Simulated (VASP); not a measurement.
# GaAs (Imm2) in VASP: a series of runs

The runs below take GaAs through single point, with PBEsol.

Program: VASP 6.6.1. These are calculated values, not measurements. Logs are shortened: lines on timing, memory, paths and dates and some standing lists are left out, and cuts for length are marked.

## (1) The cell of the first run

Symmetry: Imm2, No. 44, orthorhombic system. The conventional cell has a = 3.978 Å, b = 4.042 Å, c = 5.716 Å, α = 90.00°, β = 90.00°, γ = 90.00°. Ga (site symmetry mm2) has 4 As at 2.46 to 2.47 Å within 3.2 Å. As (site symmetry mm2) has 4 Ga at 2.46 to 2.47 Å within 3.2 Å.

## (2) Single point, PBEsol (strained cell)

File INCAR:

```
PREC     = Accurate       # precision mode
ENCUT    = 500            # plane-wave cutoff, eV
EDIFF    = 1E-6           # SCF threshold, eV
ISMEAR   = 0              # smearing method
SIGMA    = 0.02           # smearing width, eV
LREAL    = F              # projectors in reciprocal space
LASPH    = T              # aspherical terms in the spheres
NELM     = 120            # most SCF steps
ALGO     = Normal         # electronic algorithm
ISIF     = 2              # what is computed and relaxed
LWAVE    = F              # write WAVECAR
LCHARG   = F              # write CHGCAR
GGA      = PS             # functional
NBANDS   = 16             # bands
GGA_COMPAT= F
```

File KPOINTS:

```
regular mesh
0
Gamma
  10 10 10
```

File POSCAR:

```
GaAs
1.0
   -0.0226377117      2.8353733949      2.8580111066
    2.8353733949     -0.0226377117      2.8580111066
    2.8127356831      2.8127356831      0.0000000000
Ga As
1 1
Direct
   -0.0010487616     -0.0010487616      0.0010487616
    0.2510487616      0.2510487616      0.2489512384
```

Potentials or basis: VASP PAW PBE potentials, release 64 (Ga_d, As).

Command:

```sh
$ cat potpaw_PBE.64/Ga_d/POTCAR potpaw_PBE.64/As/POTCAR > POTCAR
$ mpirun -np 1 vasp_std > vasp.out
```

OUTCAR:

```text
PREC = Accurate
   ENCUT = 500
   EDIFF = 1E-6
   ISMEAR = 0
   LREAL = F
   LASPH = T
   NELM = 120
   ISIF = 2
   GGA = PS

 ion  position               nearest neighbor table
   1  0.999  0.999  0.001-   2 2.46   2 2.46   2 2.47   2 2.47
   2  0.251  0.251  0.249-   1 2.46   1 2.46   1 2.47   1 2.47

  LATTYP: Found a body centered orthorhombic cell.
 ALAT       =     3.9778089504
 B/A-ratio  =     1.0160965795
 C/A-ratio  =     1.4369775634

  Lattice vectors:

 A1 = (   0.0226377117,  -2.8353733949,  -2.8580111066)
 A2 = (  -0.0226377118,   2.8353733948,  -2.8580111066)
 A3 = (   2.8353733949,  -0.0226377117,   2.8580111066)

Analysis of symmetry for initial positions (statically):
=====================================================================
 Subroutine PRICEL returns:
 Original cell was already a primitive cell.

 Routine SETGRP: Setting up the symmetry group for a
 body centered orthorhombic supercell.

 Subroutine GETGRP returns: Found  4 space group operations
 (whereof  4 operations were pure point group operations)
 out of a pool of  8 trial point group operations.

The static configuration has the point symmetry C_2v.

Analysis of symmetry for dynamics (positions and initial velocities):
=====================================================================
 Subroutine PRICEL returns:
 Original cell was already a primitive cell.

 Routine SETGRP: Setting up the symmetry group for a
 body centered orthorhombic supercell.

 Subroutine GETGRP returns: Found  4 space group operations
 (whereof  4 operations were pure point group operations)
 out of a pool of  8 trial point group operations.

The dynamic configuration has the point symmetry C_2v.

 Subroutine INISYM returns: Found  4 space group operations
 (whereof  4 operations are pure point group operations),
 and found     1 'primitive' translations

----------------------------------------------------------------------------------------

                                     Primitive cell

  volume of cell :      45.9501

  direct lattice vectors                    reciprocal lattice vectors
    -0.022637712  2.835373395  2.858011107    -0.174946836  0.174946836  0.174946836
     2.835373395 -0.022637712  2.858011107     0.174946836 -0.174946836  0.174946836
     2.812735683  2.812735683  0.000000000     0.177762882  0.177762882 -0.174946836

  length of vectors
     4.025926259  4.025926259  3.977808950     0.303016808  0.303016808  0.306277129

  position of ions in fractional coordinates (direct lattice)
     0.998951238  0.998951238  0.001048762
     0.251048762  0.251048762  0.248951238

  ion indices of the primitive-cell ions
   primitive index   ion index
                 1           1
                 2           2

----------------------------------------------------------------------------------------

 KPOINTS: regular mesh

Automatic generation of k-mesh.
 Grid dimensions read from file:
 generate k-points for:   10   10   10

 Generating k-lattice:

  Cartesian coordinates                     Fractional coordinates (reciprocal lattice)
    -0.017494684  0.017494684  0.017494684     0.100000000  0.000000000  0.000000000
     0.017494684 -0.017494684  0.017494684     0.000000000  0.100000000  0.000000000
     0.017776288  0.017776288 -0.017494684    -0.000000000 -0.000000000  0.100000000

  Length of vectors
     0.030301681  0.030301681  0.030627713

  Shift w.r.t. Gamma in fractional coordinates (k-lattice)
     0.000000000  0.000000000  0.000000000

 Subroutine IBZKPT returns following result:
 ===========================================

 Found    171 irreducible k-points:

 Following reciprocal coordinates:
            Coordinates               Weight
  0.000000  0.000000  0.000000      1.000000
  0.100000 -0.000000  0.000000      4.000000
  0.200000 -0.000000  0.000000      4.000000
  0.300000 -0.000000  0.000000      4.000000
  0.400000  0.000000  0.000000      4.000000
  0.500000 -0.000000  0.000000      2.000000
[... 16 lines left out ...]
  0.300000  0.300000  0.000000      2.000000
  0.400000  0.300000  0.000000      4.000000
 [... further k-points ...]
   k-points           NKPTS =    171   k-points in BZ     NKDIM =    171   number of bands    NBANDS=     16
   number of dos      NEDOS =    301   number of ions     NIONS =      2
   total plane-waves  NPLWV =  27000
   dimension x,y,z NGX =    30 NGY =   30 NGZ =   30
   dimension x,y,z NGXF=    60 NGYF=   60 NGZF=   60
   ions per type =               1   1
   NGX,Y,Z   is equivalent  to a cutoff of  12.39, 12.39, 12.54 a.u.
   NGXF,Y,Z  is equivalent  to a cutoff of  24.78, 24.78, 25.08 a.u.
 SYSTEM =  unknown system
   PREC   = accura    normal or accurate (medium, high low for compatibility)
   ISTART =      0    job   : 0-new  1-cont  2-samecut
   ICHARG =      2    charge: 1-file 2-atom 10-const
   ISPIN  =      1    spin polarized calculation?
   LNONCOLLINEAR =      F non collinear calculations
   LSORBIT =      F    spin-orbit coupling
   LASPH  =      T    aspherical Exc in radial PAW
   ENCUT  =  500.0 eV  36.75 Ry    6.06 a.u.   7.34  7.34  7.25*2*pi/ulx,y,z
   NELM   =    120;   NELMIN=  2; NELMDL= -5     # of ELM steps
   EDIFF  = 0.1E-05   stopping-criterion for ELM
   LREAL  =      F    real-space projection
   EDIFFG = 0.1E-04   stopping-criterion for IOM
   NSW    =      0    number of steps for IOM
   IBRION =     -1    ionic relax: 0-MD 1-quasi-New 2-CG
   NFREE  =      0    steps in history (QN), initial steepest desc. (CG)
   ISIF   =      2    stress and relaxation
   ISYM   =      2    0-nonsym 1-usesym 2-fastsym
   POTIM  = 0.5000    time-step for ionic-motion
   TEBEG  =    0.0;   TEEND  =   0.0 temperature during run
   PSTRESS=    0.0 pullay stress
   NELECT =      18.0000    total number of electrons
   NUPDOWN=      -1.0000    fix difference up-down
   EMIN   =  10.00;   EMAX   =-10.00  energy-range for DOS
   EFERMI =   0.00;   METHOD = LEGACY
   ISMEAR =     0;   SIGMA  =   0.02  broadening in eV -4-tet -1-fermi 0-gaus
   EFERMI_NEDOS =   21; number of points for ismear=-14 and -15
   IALGO  =     38    algorithm
   IMIX   =      4    mixing-type and parameters
     AMIX     =   0.40;   BMIX     =  1.00
     AMIX_MAG =   1.60;   BMIX_MAG =  1.00
  volume/ion in A,a.u.               =      22.98       155.04
  Fermi-wavevector in a.u.,A,eV,Ry     =   1.197853  2.263613 19.522334  1.434851
  Thomas-Fermi vector in A             =   2.333757
   LORBIT       =      0    0 simple, 1 ext, 2 COOP (PROOUT), +10 PAW based schemes
   GGA     = PS    functional components
   LHFCALC =     F    Hartree Fock is set to
   AEXX    =    0.0000 exact exchange contribution
   IVDW    =     0    specifies the selected vdW correction
   LEPSILON=     F    determine dielectric tensor
   LRPA    =     F    only Hartree local field effects (RPA)
 non-spin polarized calculation
 Gauss-broadening in eV      SIGMA  =   0.02
  energy-cutoff  :      500.00
  volume of cell :       45.95
 maximum number of plane-waves:      1195
 NGX is ok and might be reduce to    30
   NGX = 15   NGY = 15   NGZ = 15

 number of electron      17.9999989 magnetization

 Free energy of the ion-electron system (eV)
  ---------------------------------------------------
  ext. energy  EPLUGINS =         0.00000000
  ---------------------------------------------------
  free energy    TOTEN  =        -9.08781071 eV

  energy without entropy =       -9.08781071  energy(sigma->0) =       -9.08781071

 E-fermi :   3.8051     XC(G=0):  -9.6978

 val. band max:        3.7236178787   @ k =   0.0000   0.0000   0.0000
 cond. band min:       3.9736272436   @ k =   0.0000   0.0000   0.0000
 fundamental gap:      0.2500093649
 Fermi energy:         3.8051103988

 k-point     1 :       0.0000    0.0000    0.0000
  band No.  band energies     occupation
      1     -11.0988      2.00000
      2     -11.0969      2.00000
      3     -11.0967      2.00000
      4     -11.0221      2.00000
      5     -11.0210      2.00000
      6      -8.9846      2.00000
[... 8 lines left out ...]
     15      13.6341      0.00000
     16      13.7935      0.00000

 k-point     2 :       0.1000   -0.0000    0.0000
  band No.  band energies     occupation
      1     -11.1057      2.00000
      2     -11.0958      2.00000
      3     -11.0948      2.00000
      4     -11.0222      2.00000
      5     -11.0211      2.00000
      6      -8.8710      2.00000
[... 8 lines left out ...]
     15      12.9550      0.00000
     16      13.1243      0.00000

 k-point     3 :       0.2000   -0.0000    0.0000
  band No.  band energies     occupation
      1     -11.1257      2.00000
      2     -11.0905      2.00000
      3     -11.0895      2.00000
      4     -11.0221      2.00000
      5     -11.0211      2.00000
      6      -8.5449      2.00000
[... 8 lines left out ...]
     15      12.5046      0.00000
     16      12.6386      0.00000

 k-point     4 :       0.3000   -0.0000    0.0000
  band No.  band energies     occupation
      1     -11.1482      2.00000
      2     -11.0847      2.00000
      3     -11.0838      2.00000
      4     -11.0211      2.00000
      5     -11.0203      2.00000
      6      -8.0576      2.00000
[... 8 lines left out ...]
     15      12.8218      0.00000
     16      12.9933      0.00000

 k-point     5 :       0.4000    0.0000    0.0000
  band No.  band energies     occupation
      1     -11.1651      2.00000
      2     -11.0809      2.00000
      3     -11.0801      2.00000
      4     -11.0194      2.00000
      5     -11.0187      2.00000
      6      -7.5409      2.00000
[... 8 lines left out ...]
     15      14.0028      0.00000
     16      14.1690      0.00000

 k-point     6 :       0.5000   -0.0000    0.0000
  band No.  band energies     occupation
      1     -11.1713      2.00000
      2     -11.0796      2.00000
      3     -11.0789      2.00000
      4     -11.0185      2.00000
      5     -11.0179      2.00000
      6      -7.2893      2.00000
[... 8 lines left out ...]
     15      15.2420      0.00000
     16      15.4339      0.00000
[... 267 lines left out ...]
 k-point    21 :      -0.3000    0.2000    0.0000
  band No.  band energies     occupation
      1     -11.1691      2.00000
      2     -11.0761      2.00000
      3     -11.0742      2.00000
      4     -11.0231      2.00000
      5     -11.0210      2.00000
      6      -7.3954      2.00000
[... 8 lines left out ...]
     15      13.5715      0.00000
     16      15.4261      0.00000

 k-point    22 :      -0.2000    0.2000    0.0000
  band No.  band energies     occupation
      1     -11.1544      2.00000
      2     -11.0807      2.00000
      3     -11.0799      2.00000
      4     -11.0247      2.00000
      5     -11.0196      2.00000
      6      -7.8913      2.00000
[... 8 lines left out ...]
     15      13.9618      0.00000
     16      14.6738      0.00000

 k-point    23 :       0.3000    0.3000    0.0000
  band No.  band energies     occupation
      1     -11.1738      2.00000
      2     -11.0677      2.00000
      3     -11.0661      2.00000
      4     -11.0355      2.00000
      5     -11.0144      2.00000
      6      -7.7251      2.00000
[... 8 lines left out ...]
     15      15.2020      0.00000
     16      15.8028      0.00000

 k-point    24 :       0.4000    0.3000    0.0000
  band No.  band energies     occupation
      1     -11.1853      2.00000
      2     -11.0622      2.00000
      3     -11.0618      2.00000
      4     -11.0373      2.00000
      5     -11.0133      2.00000
      6      -7.3003      2.00000
[... 8 lines left out ...]
     15      15.8744      0.00000
     16      16.2107      0.00000

 [... further k-points ...]

------------------------ aborting loop because EDIFF is reached ----------------------------------------

  FORCE on cell =-STRESS in cart. coord.  units (eV):
  Direction    XX          YY          ZZ          XY          YZ          ZX
  --------------------------------------------------------------------------------------
  -------------------------------------------------------------------------------------
  Total       -0.1812971     -0.1812971     -0.3244184      0.2494946     -0.0000000     -0.0000000
  in kB       -6.3214193     -6.3214193    -11.3117383      8.6993140     -0.0000000     -0.0000000
  external PRESSURE =      -7.9848590 kB  Pullay stress =       0.0000000 kB

 VOLUME and BASIS-vectors are now :
 -----------------------------------------------------------------------------
  energy-cutoff  :      500.00
  volume of cell :       45.95
      direct lattice vectors                 reciprocal lattice vectors
    -0.022637712  2.835373395  2.858011107    -0.174946836  0.174946836  0.174946836
     2.835373395 -0.022637712  2.858011107     0.174946836 -0.174946836  0.174946836
     2.812735683  2.812735683  0.000000000     0.177762882  0.177762882 -0.174946836

 POSITION                                       TOTAL-FORCE (eV/Angst)
 -----------------------------------------------------------------------------------
      2.81274      2.81274      5.71003        -0.000000     -0.000000     -0.000839
      1.40637      1.40637      1.43500         0.000000      0.000000      0.000839
 -----------------------------------------------------------------------------------
    total drift:                                0.000001      0.000001     -0.000273

  FREE ENERGIE OF THE ION-ELECTRON SYSTEM (eV)
  ---------------------------------------------------
  free  energy   TOTEN  =        -9.0878107115 eV

  energy  without entropy=       -9.0878107115  energy(sigma->0) =       -9.08781071
```

It took 83 s on 1 thread of Intel Xeon 8259CL, shared host; peak memory 0.26 GiB.

Results:

| Quantity | Value |
| --- | --- |
| Free energy | -9.0878 eV |
| Pressure | -0.8 GPa |
| Band gap on the k mesh | 0.25 eV |

Caveat: the cell differs from its parent crystal (strained cell); semilocal functionals underestimate gaps, and a narrow one can read as zero; the PAW data sets were made with another functional, which shifts forces and pressure a little. A k mesh can miss the band edges.

## (3) Single point, PBEsol (strained cell)

File INCAR:

```
ALGO = Normal ; EDIFF = 1E-6
ENCUT = 500 ; GGA = PS
GGA_COMPAT = F ; ISIF = 2
ISMEAR = 0 ; LASPH = T
LCHARG = F ; LREAL = F
LWAVE = F ; NBANDS = 16
NELM = 120 ; PREC = Accurate
SIGMA = 0.02
```

File KPOINTS:

```
k-points
0
Gamma
  10 10 10
```

File POSCAR:

```
GaAs
1.0
   -0.0215894369      2.8364216697      2.8580111066
    2.8364216697     -0.0215894369      2.8580111066
    2.8148322328      2.8148322328      0.0000000000
Ga As
1 1
Direct
   -0.0010111454     -0.0010111454      0.0010111454
    0.2510111454      0.2510111454      0.2489888546
```

Potentials or basis: VASP PAW PBE potentials, release 64 (Ga_d, As).

Command:

```sh
$ cat potpaw_PBE.64/Ga_d/POTCAR potpaw_PBE.64/As/POTCAR > POTCAR
$ mpirun -np 1 vasp_std > vasp.out
```

It took 86 s on 1 thread of Intel Xeon 8259CL, shared host; peak memory 0.27 GiB.

Results (log left out):

| Item | Value |
| --- | --- |
| Free energy | -9.0878 eV |
| Pressure | -0.8 GPa |
| Band gap on the k mesh | 0.25 eV |

Stress tensor (GPa, compression positive):
```
-0.69  0.82  0.00
 0.82 -0.69  0.00
 0.00  0.00 -1.16
```

Levels at points of the mesh, in eV from the valence-band top:
```
           k point  band 5  band 6  band 7  band 8  band 9  band 10  band 11  band 12  band 13  band 14
(0.00, 0.00, 0.00)  -14.74  -12.70   -0.12   -0.11    0.00     0.25     3.53     3.63     3.69     7.26
(0.50, 0.00, 0.00)  -14.74  -11.01   -6.67   -1.21   -1.10     0.87     4.50     4.59     7.53    10.02
(0.50, 0.50, 0.00)  -14.73  -10.27   -6.87   -2.76   -2.59     1.29     1.61     9.88     9.95    10.60
(0.00, 0.00, 0.50)  -14.74  -10.95   -6.64   -1.24   -1.22     0.74     4.46     4.47     7.45    10.10
(0.50, 0.00, 0.50)  -14.73  -10.25   -6.83   -2.73   -2.72     1.29     1.48     9.88     9.90    10.69
```

Caveat: the cell differs from its parent crystal (strained cell); semilocal functionals underestimate gaps, and a narrow one can read as zero; the PAW data sets were made with another functional, which shifts forces and pressure a little. A k mesh can miss the band edges.

## (4) Single point, PBEsol

File INCAR:

```
PREC = Accurate
ENCUT = 500
EDIFF = 1E-6
ISMEAR = 0
SIGMA = 0.01
LREAL = False
LASPH = True
NELM = 120
ALGO = Normal
ISIF = 2
LWAVE = False
LCHARG = False
GGA = PS
NBANDS = 16
GGA_COMPAT = False
```

File KPOINTS:

```
Automatic mesh
0
Gamma
  10 10 10
```

POSCAR is that of step 3.

Command:

```sh
$ cat potpaw_PBE.64/Ga_d/POTCAR potpaw_PBE.64/As/POTCAR > POTCAR
$ mpirun -np 1 vasp_std > vasp.out
```

Wall time 88 s (1 thread of Intel Xeon 8259CL, shared host); peak memory 0.26 GiB.

Results (log left out):

```
Free energy            : -9.0878 eV
Pressure               : -0.8 GPa
Band gap on the k mesh : 0.25 eV
```

Stress tensor (GPa, compression positive):
```
-0.69  0.82  0.00
 0.82 -0.69  0.00
 0.00  0.00 -1.16
```

Levels at points of the mesh, in eV from the valence-band top:
| k point | band 7 | band 8 | band 9 | band 10 | band 11 | band 12 |
| --- | --- | --- | --- | --- | --- | --- |
| (0.00, 0.00, 0.00) | -0.12 | -0.11 | 0.00 | 0.25 | 3.53 | 3.63 |
| (0.50, 0.00, 0.00) | -6.67 | -1.21 | -1.10 | 0.87 | 4.50 | 4.59 |
| (0.50, 0.50, 0.00) | -6.87 | -2.76 | -2.59 | 1.29 | 1.61 | 9.88 |
| (0.00, 0.00, 0.50) | -6.64 | -1.24 | -1.22 | 0.74 | 4.46 | 4.47 |
| (0.50, 0.00, 0.50) | -6.83 | -2.73 | -2.72 | 1.29 | 1.48 | 9.88 |

Caveat: semilocal functionals underestimate gaps, and a narrow one can read as zero; the PAW data sets were made with another functional, which shifts forces and pressure a little.

## (5) Single point, PBEsol

File INCAR:

```
SYSTEM = GaAs
  PREC = Accurate
  ENCUT = 500
  EDIFF = 1E-6
  ISMEAR = 0
  SIGMA = 0.01
  LREAL = .False.
  LASPH = .True.
  NELM = 120
  ALGO = Normal
  ISIF = 2
  LWAVE = .False.
  LCHARG = .True.
  GGA = PS
  LELF = .True.
  LVHAR = .True.
  NBANDS = 16
  GGA_COMPAT = .False.
```

File KPOINTS:

```
regular mesh
0
Gamma
  10 10 10
  0 0 0
```

POSCAR is that of step 4.

Command:

```sh
$ cat potpaw_PBE.64/Ga_d/POTCAR potpaw_PBE.64/As/POTCAR > POTCAR
$ mpirun -np 1 vasp_std > vasp.out
```

Wall time 97 s (1 thread of Intel Xeon 8259CL, shared host); peak memory 0.26 GiB.

Results (log left out):

```yaml
Free_energy: -9.0878 eV
Pressure: -0.8 GPa
Band_gap_on_the_k_mesh: 0.25 eV
```

Stress tensor (GPa, compression positive):
```
-0.69  0.82  0.00
 0.82 -0.69  0.00
 0.00  0.00 -1.16
```

Levels at points of the mesh, in eV from the valence-band top:
| k point | band 6 | band 7 | band 8 | band 9 | band 10 | band 11 | band 12 | band 13 |
| --- | --- | --- | --- | --- | --- | --- | --- | --- |
| (0.00, 0.00, 0.00) | -12.70 | -0.12 | -0.11 | 0.00 | 0.25 | 3.53 | 3.63 | 3.69 |
| (0.50, 0.00, 0.00) | -11.01 | -6.67 | -1.21 | -1.10 | 0.87 | 4.50 | 4.59 | 7.53 |
| (0.50, 0.50, 0.00) | -10.27 | -6.87 | -2.76 | -2.59 | 1.29 | 1.61 | 9.88 | 9.95 |
| (0.00, 0.00, 0.50) | -10.95 | -6.64 | -1.24 | -1.22 | 0.74 | 4.46 | 4.47 | 7.45 |
| (0.50, 0.00, 0.50) | -10.25 | -6.83 | -2.73 | -2.72 | 1.29 | 1.48 | 9.88 | 9.90 |

Caveat: semilocal functionals underestimate gaps, and a narrow one can read as zero; the PAW data sets were made with another functional, which shifts forces and pressure a little.

## (6) The runs side by side

```tsv
cell	smearing	gap on the mesh (eV)	pressure (GPa)
a = 4.026, b = 4.026, c = 3.978 Å, angles 60.4, 60.4, 60.3°, 2 atoms	gaussian 0.02 eV	0.25	-0.8
a = 4.027, b = 4.027, c = 3.981 Å, angles 60.4, 60.4, 60.2°, 2 atoms	gaussian 0.02 eV	0.25	-0.8
a = 4.027, b = 4.027, c = 3.981 Å, angles 60.4, 60.4, 60.2°, 2 atoms	gaussian 0.01 eV	0.25	-0.8
```

Alike in all rows: task single point; level PBEsol; potentials or basis VASP PAW PBE potentials, release 64 (Ga_d, As); no spin polarisation; k mesh 10 × 10 × 10; cutoff (eV) 500.

Caveats: semilocal functionals underestimate gaps, and a narrow one can read as zero; the PAW data sets were made with another functional, which shifts forces and pressure a little.

Total energies depend on the potentials used, so only differences within one code and one set of settings carry meaning.
